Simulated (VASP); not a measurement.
Write the native input for VASP 6.6.1 that does the following.

| Property | Result |
| --- | --- |
| Task | single point |
| Functional | r2SCAN |
| Potentials or basis | VASP PAW PBE potentials, release 64 (Li_sv, Zn) |
| Cutoff | 520 eV |
| k mesh | 6 × 6 × 6 |
| Occupations | methfessel-paxton, width 0.15 eV |
| Spin | no spin polarisation |
| Dipole correction | no |
| Further INCAR settings | ALGO = Normal; EDIFF = 1e-06; NBANDS = 18 |

The system is Li3Zn.

```
Li Zn
1.0
     0.00000    3.17186    3.17186
     3.17186    0.00000    3.17186
     3.17186    3.17186    0.00000
Li Zn
3 1
Direct
  0.25000 0.25000 0.25000
  0.75000 0.75000 0.75000
  0.50000 0.50000 0.50000
  0.00000 0.00000 0.02000
```

The input as run:

POSCAR

```
Li3Zn
1.0
    0.0000000000      3.1718611500      3.1718611500
    3.1718611500      0.0000000000      3.1718611500
    3.1718611500      3.1718611500      0.0000000000
Li Zn
3 1
Direct
    0.2499999992      0.2499999992      0.2499999992
    0.7499999992      0.7499999992      0.7499999992
    0.5000000000      0.5000000000      0.5000000000
    0.0000000000      0.0000000000      0.0200000000
```

INCAR.step1

```
  PREC = Accurate
  ENCUT = 520
  ISMEAR = 1
  SIGMA = 0.15
  LREAL = F
  LASPH = T
  NELM = 60
  NBANDS = 18
  GGA = PE
  ALGO = Normal
  EDIFF = 1E-4
  LWAVE = T
  LCHARG = F
```

INCAR.step2

```
  PREC = Accurate
  ENCUT = 520
  EDIFF = 1E-6
  ISMEAR = 1
  SIGMA = 0.15
  LREAL = F
  LASPH = T
  NELM = 60
  ALGO = Normal
  ISIF = 2
  LWAVE = F
  LCHARG = F
  METAGGA = R2SCAN
  LMIXTAU = T
  NBANDS = 18
  ISTART = 1
```

KPOINTS

```
regular mesh
0
Gamma
  6 6 6
```

Potentials or basis: VASP PAW PBE potentials, release 64 (Li_sv, Zn).

The run is started by

```bash
$ cat potpaw_PBE.64/Li_sv/POTCAR potpaw_PBE.64/Zn/POTCAR > POTCAR
$ cp INCAR.step1 INCAR
$ mpirun -np 1 vasp_std > vasp.out
$ cp INCAR.step2 INCAR
$ mpirun -np 1 vasp_std > vasp.out
```

Results of the run:

- Largest force: 0.177 eV/Å

Caveat: the PAW data sets were made with another functional, which shifts forces and pressure a little.

It took 2.4 min on 1 thread of Intel(R) Xeon(R) Platinum 8488C (Sapphire Rapids), with other jobs on the host, peak memory 0.23 GiB.
